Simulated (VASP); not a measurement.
**Hf8HO16 (a cell with a defect): single point with PBE**

System: Hf8HO16 (a cell with a defect).

```xyz
25
Lattice="-0.8929 5.2125 5.2776 4.2687 0.0000 5.2726 5.1616 5.2125 -0.0050" Properties=species:S:1:pos:R:3 pbc="T T T"
Hf    0.7791    2.3454    3.7863
Hf    5.1338    7.5692    9.0062
Hf    8.2219    4.9603    4.1412
Hf    3.0844    4.7942    4.2714
Hf    3.5200    2.8452    1.5197
Hf    7.7676    8.0124    6.7186
Hf    5.5121    5.4214    6.4496
Hf    0.3675    5.4295    6.4073
O     6.6185    3.8439    5.1590
O     1.2492    3.9309    5.1610
O     2.3851    1.2567    2.7992
O     6.6471    6.4001    8.0708
O     6.9962    6.4898    5.4353
O     1.9180    6.5552    5.4434
O     1.9293    3.8789    2.5435
O     6.2066    9.1517    7.7789
O     0.0922    1.7865    1.7731
O     4.4010    7.0330    7.0197
O     4.6172    4.4415    0.8164
O     3.6480    4.5555    6.3198
O     4.4245    3.5902    3.3021
O     8.4601    8.5970    8.7988
O     4.7765    5.9878    4.4510
O     3.8865    6.0735    9.6513
H     3.2138    2.8888    4.8912
```

| Item | Value |
| --- | --- |
| Program | VASP 6.6.1 |
| Task | single point |
| Functional | PBE |
| Potentials or basis | VASP PAW PBE potentials, release 64 (Hf_pv, O, H) |
| Cutoff | 520 eV |
| k mesh | 1 × 1 × 1, shifted |
| Occupations | gaussian, width 0.01 eV |
| Spin | no spin polarisation |
| Dipole correction | no |
| Charge | -1 |
| Further INCAR settings | ALGO = Normal; EDIFF = 1e-06; NBANDS = 106; NELECT = 178.0 |

The largest force is 0.310 eV/Å.

Forces on the atoms (eV/Å):
```
Hf  -0.065 -0.060  0.025
Hf  -0.117 -0.077 -0.048
Hf   0.036  0.045  0.150
Hf   0.073  0.044  0.040
Hf   0.034  0.112 -0.025
Hf   0.102  0.130  0.012
Hf  -0.094  0.092 -0.058
Hf  -0.002 -0.049 -0.202
O    0.042 -0.049 -0.042
O    0.000 -0.003  0.021
O   -0.060 -0.011  0.008
O   -0.118  0.000 -0.013
O   -0.021  0.006 -0.009
O   -0.093  0.039  0.031
O    0.051 -0.039  0.031
O    0.072 -0.008  0.007
O    0.033  0.077  0.144
O    0.009  0.037  0.088
O    0.033 -0.108 -0.011
O    0.164 -0.253 -0.070
O   -0.014 -0.075  0.030
O   -0.024 -0.031 -0.043
O   -0.003  0.101 -0.039
O    0.002  0.076 -0.042
H   -0.043  0.007  0.018
```

Levels at points of the mesh, in eV from the Fermi level:
```
           k point  band 85  band 86  band 87  band 88  band 89  band 90  band 91  band 92  band 93  band 94
(0.25, 0.25, 0.25)    -1.66    -1.56    -1.52    -1.10    -0.08     3.48     3.66     3.75     4.00     4.09
```

Wall time 3.1 min on 1 thread of Intel Xeon 8481C, with other jobs on the host, peak memory 0.41 GiB.

Caveat: the k points lie up to 0.55 Å⁻¹ apart; the cell carries a net charge on a neutralising background, which shifts energy and pressure; the cell is charged against a uniform background, so pressure and absolute levels hang on convention; spin-orbit coupling is left out, which moves the levels of the heavy elements.
